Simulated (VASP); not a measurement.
ZnS, 8 atoms in the cell. The typed cell holds 8 atoms: a = 3.807 Å, b = 3.807 Å, c = 12.491 Å, α = 90.00°, β = 90.00°, γ = 120.00°.  This cell differs from its parent crystal: atoms displaced along a vibrational mode.

- Program: VASP 6.6.1
- Task: single point
- Functional: r2SCAN
- Potentials or basis: VASP PAW PBE potentials, release 64 (Zn, S)
- Cutoff: 520 eV
- k mesh: 6 × 6 × 2
- Occupations: gaussian, width 0.05 eV
- Spin: no spin polarisation
- Dipole correction: no
- Further INCAR settings: ALGO = Normal; EDIFF = 1e-07; NBANDS = 46

Potentials or basis: VASP PAW PBE potentials, release 64 (Zn, S).

Launch:

```sh
$ cat potpaw_PBE.64/Zn/POTCAR potpaw_PBE.64/S/POTCAR > POTCAR
$ cp INCAR.step1 INCAR
$ mpirun -np 1 vasp_std > vasp.out
$ cp INCAR.step2 INCAR
$ mpirun -np 1 vasp_std > vasp.out
```

Hardware: 1 thread of AMD EPYC 9755 128-Core Processor, on a shared host.

Question: How long does it take, and how much memory?

Answer: It took 30 min on 1 thread of AMD EPYC 9755 128-Core Processor, on a shared host, peak memory 0.37 GiB. Counts: k points 40.
